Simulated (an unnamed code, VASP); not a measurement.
**Two plane-wave programs on PtSe2**

File INCAR:

```
PREC     = Accurate       # precision mode
ENCUT    = 520            # plane-wave cutoff, eV
EDIFF    = 1E-7           # SCF threshold, eV
ISMEAR   = 0              # smearing method
SIGMA    = 0.15           # smearing width, eV
LREAL    = False          # projectors in reciprocal space
LASPH    = True           # aspherical terms in the spheres
NELM     = 100            # most SCF steps
ALGO     = Normal         # electronic algorithm
ISIF     = 2              # what is computed and relaxed
LWAVE    = False          # write WAVECAR
LCHARG   = False          # write CHGCAR
GGA      = PS             # functional
IVDW     = 12             # dispersion correction
NBANDS   = 18             # bands
```

The input KPOINTS:

```
regular mesh
0
Gamma
  12 12 8
```

Contents of POSCAR:

```
PtSe2
1.0
    4.2996942953      0.0000000000      0.0000000000
   -2.1498471476      2.9951053492      0.0000000000
    0.0000000000      0.0000000000      4.6296715343
Pt Se
1 2
Direct
    0.0000000000      0.0000000000      0.0000000000
    0.3333333333      0.6666666667      0.2721511594
    0.6666666667      0.3333333333      0.7278488406
```

Input for the unnamed code:

```yaml
crystal:
  lattice:
    - [4.2996942953, 0.0, 0.0]
    - [-2.1498471476, 2.9951053492, 0.0]
    - [0.0, 0.0, 4.6296715343]
  atoms:
    - { symbol: Pt, position: [0.0, 0.0, 0.0] }
    - { symbol: Se, position: [0.3333333333, 0.6666666667, 0.2721511594] }
    - { symbol: Se, position: [0.6666666667, 0.3333333333, 0.7278488406] }
basis:
  ecutwfc: 420
kpoints:
  mp_grid: { grid: [12, 12, 8] }
hamiltonian:
  xc: pbesol
  pseudopotentials: { kind: paw, paw: { folder: soft_1 } }
  dispersion: d3bj
scf:
  occupations: { method: gaussian, width: 0.15 }
output:
  forces: true
  stress: true
  eigenvalues: true
```

Change from the starting cell: normal strain along x +0.1500, normal strain along y -0.0750.

Alike in both runs: task single point; functional PBEsol; dispersion D3(BJ); k mesh 12 × 12 × 8; occupations gaussian, width 0.15 eV; no spin polarisation.

```csv
,VASP,unnamed code
version,VASP 6.6.1,unnamed code
potentials or method,"VASP PAW PBE potentials, release 64 (Pt, Se)","scalar-relativistic, plane waves, PAW"
plane-wave cutoff (eV),520,420
valence electrons in the cell,22,50
```

```tsv
	VASP	unnamed code	unnamed code less VASP
gap on the k mesh at the Fermi level (eV)	none	none	-
pressure (GPa)	-3.9	-4.0	-0.09
traceless stress, the component that is largest in VASP (GPa)	-17.52	-17.46	+0.057
rms of the force components (eV/Å)	0.402	0.397	-0.0054
```

VASP's potentials were made for PBE, not for PBEsol, and the unnamed code warns of the same on its side. Atom by atom the forces differ by 0.009 eV/Å (rms over components). A gap of «none» marks a metal or a gap that the smearing closes. VASP's potentials hold 22 valence electrons a cell and the unnamed code's 50, so a difference there can come from the potentials and not from the codes.

Spin-orbit coupling is off throughout.

Time and hardware:

- unnamed code: 29 s of wall time on 1 thread of an Arm Neoverse V1, started by `dft run input.yaml --threads 1 --pin off --max-ram 2048MiB --backend cpu --events-out ev --progress --plain --runs-dir out`.

Each time is that of a single run on a shared host, so it is rough. A run may also have computed things that aren't shown. The unnamed code was a development build. These times show the scale of the cost.
